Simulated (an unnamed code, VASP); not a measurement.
## FeO2 in VASP and in the unnamed code

INCAR

```
SYSTEM = FeO2
PREC     = Accurate       ! precision mode
ENCUT    = 600            ! plane-wave cutoff, eV
EDIFF    = 1E-6           ! SCF threshold, eV
ISMEAR   = -1             ! smearing method
SIGMA    = 0.1            ! smearing width, eV
LREAL    = .FALSE.        ! projectors in reciprocal space
LASPH    = .TRUE.         ! aspherical terms in the spheres
NELM     = 200            ! most SCF steps
ALGO     = Normal         ! electronic algorithm
ISIF     = 2              ! what is computed and relaxed
LWAVE    = .FALSE.        ! write WAVECAR
LCHARG   = .FALSE.        ! write CHGCAR
ISPIN    = 2              ! spin polarisation
MAGMOM   = 3.8 3.8 0 0 0 0 ! initial moments
LORBIT   = 11             ! projections on sites
LMAXMIX  = 4              ! l up to which the mixer works
LDAU     = .TRUE.         ! DFT+U
LDAUTYPE = 2            
LDAUL    = 2 -1           ! shell
LDAUU    = 6.02 0         ! U, eV
LDAUJ    = 0 0          
LDAUPRINT= 1            
GGA      = PS             ! functional
IVDW     = 13             ! dispersion correction
NBANDS   = 33             ! bands
GGA_COMPAT= .FALSE.
```

The input KPOINTS:

```
Automatic mesh
0
G
  4 4 6
  0 0 0
```

The input POSCAR:

```
FeO2
1.0
    4.6219899100      0.0000000000      0.0000000000
    0.0000000000      4.6219899100      0.0000000000
    0.0000000000      0.0000000000      3.0382728200
Fe O
2 4
Direct
    0.0000000000      0.0000000000      0.0000000000
    0.5000000000      0.5000000000      0.5000000000
    0.3040000000      0.3040000000      0.0000000000
    0.6960000000      0.6960000000      0.0000000000
    0.8040000000      0.1960000000      0.5000000000
    0.1960000000      0.8040000000      0.5000000000
```

Input for the unnamed code:

```yaml
crystal:
  lattice:
    - [4.62198991, 0.0, 0.0]
    - [0.0, 4.62198991, 0.0]
    - [0.0, 0.0, 3.03827282]
  atoms:
    - { symbol: Fe, position: [0.0, 0.0, 0.0], spin: 3.8 }
    - { symbol: Fe, position: [0.5, 0.5, 0.5], spin: 3.8 }
    - { symbol: O, position: [0.304, 0.304, 0.0] }
    - { symbol: O, position: [0.696, 0.696, 0.0] }
    - { symbol: O, position: [0.804, 0.196, 0.5] }
    - { symbol: O, position: [0.196, 0.804, 0.5] }
kpoints:
  mp_grid: { grid: [4, 4, 6], shift: [0, 0, 0] }
magnetization:
  spin_polarized: true
scf:
  occupations: { method: fermi_dirac }
hamiltonian:
  pseudopotentials: { kind: paw }
  xc: pbesol
  hubbard:
    projectors: all-electron-ortho-atomic
    sites: [{ species: Fe, l: d, u_eff: 6.02 }]
  dispersion: d4
basis:
  ecutwfc: 420
output:
  forces: true
  stress: true
  eigenvalues: true
```

Alike in both runs: task single point; functional PBEsol; dispersion D4; k mesh 4 × 4 × 6; collinear spin; Hubbard terms Fe d U = 6.02 eV.

|  | VASP | unnamed code |
| --- | --- | --- |
| version | VASP 6.6.1 | unnamed code |
| potentials or method | VASP PAW PBE potentials, release 64 (Fe, O), cutoff 600 eV | PAW plane waves |
| occupations | fermi-dirac, width 0.1 eV | fermi-dirac |
| valence electrons in the cell | 40 | 56 |

|  | VASP | unnamed code | unnamed code less VASP |
| --- | --- | --- | --- |
| gap on the k mesh at the Fermi level (eV) | none | none | - |
| pressure (GPa) | -15.3 | -12.0 | +3.32 |
| traceless stress, the component that is largest in VASP (GPa) | -2.71 | -1.64 | +1.071 |
| rms of the force components (eV/Å) | 0.207 | 0.230 | +0.0235 |
| net moment per atom (μB) | 1.38 | 1.36 | -0.018 |
| size of the moment on the site where the two differ most (μB) | 4.19 | 3.76 | -0.431 |

VASP's potentials were made for PBE, not for PBEsol. Site moments also hang on the region over which each program counts them. The programs project onto different local orbitals, so the same U acts differently, and such runs can settle in different states. Atom by atom the forces differ by 0.024 eV/Å (rms over components). A gap of «none» marks a metal or a gap that the smearing closes. VASP's potentials hold 40 valence electrons a cell and the unnamed code's 56, so a difference there can come from the potentials and not from the codes. The unnamed code's warnings: filled band counts differ across k points.

Time and hardware:

|  | VASP | unnamed code |
| --- | --- | --- |
| wall time | not given | 14 s |
| run on | 1 core | 1 thread |
| processor | Intel Xeon 6975P-C (Granite Rapids) | Intel Xeon 6975P-C (Granite Rapids) |
| launch command | `mpirun -np 1 vasp_std > vasp.out` | `dft run input.yaml --threads 1 --pin off --max-ram 2560MiB --backend cpu --events-out ev --progress --plain --runs-dir out` |

Each time is that of a single run on a host shared with other jobs, which can slow it. A time includes anything else that the run computed. The unnamed code was a development build.
